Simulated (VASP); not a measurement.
Input of a VASP 6.6.1 run:

INCAR

```
PREC = Accurate
ENCUT = 400
EDIFF = 1E-6
ISMEAR = -1
SIGMA = 0.05
LREAL = False
LASPH = True
NELM = 120
ALGO = Normal
ISIF = 2
LWAVE = False
LCHARG = True
GGA = PS
LELF = True
LVHAR = True
NBANDS = 41
GGA_COMPAT = False
```

Contents of KPOINTS:

```
regular mesh
0
Gamma
  6 6 1
```

File POSCAR:

```
Al5InAs5P
1.0
    2.9390050000      2.9390050000      0.0000000000
   -2.9390050000      2.9390050000      0.0000000000
    0.0000000000      0.0000000000     16.7419170000
In Al P As
1 5 1 5
Direct
    0.0000000000      0.0000000000      0.0000000000
    0.0000000000      0.0000000000      0.3404380000
    0.0000000000      0.0000000000      0.6702190000
    0.5000000000      0.5000000000      0.1755480000
    0.5000000000      0.5000000000      0.5053290000
    0.5000000000      0.5000000000      0.8351100000
    0.5000000000      0.0000000000      0.0877740000
    0.5000000000      0.0000000000      0.4228830000
    0.5000000000      0.0000000000      0.7526640000
    0.0000000000      0.5000000000      0.2579930000
    0.0000000000      0.5000000000      0.5877740000
    0.0000000000      0.5000000000      0.9175550000
```

Potentials or basis: VASP PAW PBE potentials, release 64 (In_d, Al, P, As).

The run is started by

```console
$ cat potpaw_PBE.64/In_d/POTCAR potpaw_PBE.64/Al/POTCAR potpaw_PBE.64/P/POTCAR potpaw_PBE.64/As/POTCAR > POTCAR
$ mpirun -np 1 vasp_std > vasp.out
```

(1) Predict the largest force.

(2) Predict the band gap on the k mesh.

Answers

(1) 1.446 eV/Å.

(2) 1.10 eV.

Caveat: the PAW data sets were made with another functional, which shifts forces and pressure a little; spin-orbit coupling is left out, which moves the levels of the heavy elements.

Time and hardware: the PBEsol single point behind this (12 atoms in its input) needed 2.5 min on one MPI rank of Intel Xeon (Emerald Rapids). The host was shared with other jobs, which can slow a run.
